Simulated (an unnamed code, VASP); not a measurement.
# Au: VASP beside the unnamed code

Contents of INCAR:

```
SYSTEM = Au
PREC = Accurate
ENCUT = 520
EDIFF = 1E-7
ISMEAR = 0
SIGMA = 0.15
LREAL = .False.
LASPH = .True.
NELM = 100
ALGO = Fast
ISIF = 2
LWAVE = .False.
LCHARG = .False.
GGA = PS
NBANDS = 18
```

File KPOINTS:

```
regular mesh
0
Gamma
  24 24 12
  0 0 0
```

File POSCAR:

```
Au
1.0
    2.8651901210      0.0000000000      0.0000000000
   -1.4325950605      2.4813274315      0.0000000000
    0.0000000000      0.0000000000      4.5510491130
Au
2
Direct
    0.3333333333      0.6666666667      0.7500000000
    0.6666666667      0.3333333333      0.2500000000
```

Input for the unnamed code:

```yaml
crystal:
  lattice:
    - [2.865190121, 0.0, 0.0]
    - [-1.4325950605, 2.4813274315, 0.0]
    - [0.0, 0.0, 4.551049113]
  atoms:
    - { symbol: Au, position: [0.3333333333, 0.6666666667, 0.75] }
    - { symbol: Au, position: [0.6666666667, 0.3333333333, 0.25] }
basis:
  ecutwfc: 420
kpoints:
  mp_grid: { grid: [24, 24, 12] }
hamiltonian:
  xc: pbesol
scf:
  occupations: { method: gaussian, width: 0.15 }
output:
  forces: true
  stress: true
  eigenvalues: true
```

Change from the starting cell: strain +0.000 along x and y, -0.050 along z, atoms carried along.

Alike in both runs: task single point; functional PBEsol; k mesh 24 × 24 × 12; occupations gaussian, width 0.15 eV; no spin polarisation.

```csv
,VASP,unnamed code
version,VASP 6.6.1,unnamed code
potentials or method,"VASP PAW PBE potentials, release 64 (Au)","scalar-relativistic, plane waves, PAW"
plane-wave cutoff (eV),520,420
valence electrons in the cell,22,38
```

The unnamed code gave:

* gap on the k mesh at the Fermi level (eV): none
* pressure (GPa): 10.6
* traceless stress, the component that is largest in VASP (GPa): 4.24

Problem. Which values does VASP return?

Solution. gap on the k mesh at the Fermi level (eV): none; pressure (GPa): 10.3; traceless stress, the component that is largest in VASP (GPa): 4.22.

VASP's potentials were made for PBE, not for PBEsol. A gap of «none» marks a metal or a gap that the smearing closes. VASP's potentials hold 22 valence electrons a cell and the unnamed code's 38, so a difference there can come from the potentials and not from the codes.

Spin-orbit coupling is off throughout.

Cost of the runs:

- unnamed code: 3 s of wall time on 2 threads of an Intel Xeon 6975P-C (Granite Rapids), started by `dft run input.yaml --threads 2 --pin off --max-ram 5120MiB --backend cpu --events-out ev --progress --plain --runs-dir out`.

Each time is that of a single run on a host shared with other jobs, which can slow it. A time includes anything else that the run computed. The unnamed code was a development build.
